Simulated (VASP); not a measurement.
Write the native input for VASP 6.6.1 that does the following.

```yaml
Task: relaxation of cell and atoms
Functional: PBE
Potentials_or_basis: VASP PAW PBE potentials, release 64 (Al, B, P)
Cutoff: 500 eV
k_mesh: 6 × 6 × 1
Occupations: gaussian, width 0.1 eV
Spin: no spin polarisation
Dipole_correction: no
Further_INCAR_settings: ALGO = Normal; EDIFF = 1e-07; IBRION = 2; EDIFFG = -0.04; NSW = 90; ISIF = 3
```

The structure of AlB5P6 lies in POSCAR:

```
AlB5P6
1.0
    3.4512634900      0.0000000000      0.0000000000
   -1.7256317500      2.9888818600      0.0000000000
    0.0000000000      0.0000000000     16.9076690600
Al B P
1 5 6
Direct
    0.0000000000      0.0000000000      0.5000000000
    0.0000000000      0.0000000000      0.0000000000
    0.3333333300      0.6666666700      0.8333333300
    0.6666666700      0.3333333300      0.6666666700
    0.3333333300      0.6666666700      0.3333333300
    0.6666666700      0.3333333300      0.1666666700
    0.0000000000      0.0000000000      0.8750000000
    0.3333333300      0.6666666700      0.7083333300
    0.6666666700      0.3333333300      0.5416666700
    0.0000000000      0.0000000000      0.3750000000
    0.3333333300      0.6666666700      0.2083333300
    0.6666666700      0.3333333300      0.0416666700
```

One way to write it, as run:

INCAR

```
SYSTEM = AlB5P6
ALGO = Normal
EDIFF = 1E-7
EDIFFG = -0.04
ENCUT = 500
GGA = PE
GGA_COMPAT = .False.
IBRION = 2
ISIF = 3
ISMEAR = 0
LASPH = .True.
LCHARG = .False.
LREAL = .False.
LWAVE = .False.
NELM = 120
NELMIN = 4
NSW = 90
PREC = Accurate
SIGMA = 0.1
```

KPOINTS

```
k-points
0
Gamma
  6 6 1
  0 0 0
```

Potentials or basis: VASP PAW PBE potentials, release 64 (Al, B, P).

The run is started by

```bash
$ cat potpaw_PBE.64/Al/POTCAR potpaw_PBE.64/B/POTCAR potpaw_PBE.64/P/POTCAR > POTCAR
$ mpirun -np 1 vasp_std > vasp.out
```

It gave:

```
Relaxed volume                        : 13.01 Å³/atom
Relaxed cell                          : a = 3.294 Å, b = 3.294 Å, c = 16.612 Å, α = 90.00°, β = 90.00°, γ = 120.00°
Space group after relaxing (to 0.1 Å) : P3m1 (No. 156)
Energy gained by relaxing             : 209.9 meV/atom
Ionic steps                           : 16
Pressure after relaxing               : 0.0 GPa
Largest force after relaxing          : 0.032 eV/Å
Band gap on the k mesh                : zero (bands 24 and 25 overlap by 0.43 eV)
```

Caveat: the k points lie up to 0.38 Å⁻¹ apart in the final cell; semilocal functionals underestimate gaps, and a narrow one can read as zero.

Run time: 20 min on 1 thread of Intel Xeon 8259CL (shared host), peak memory 0.32 GiB.
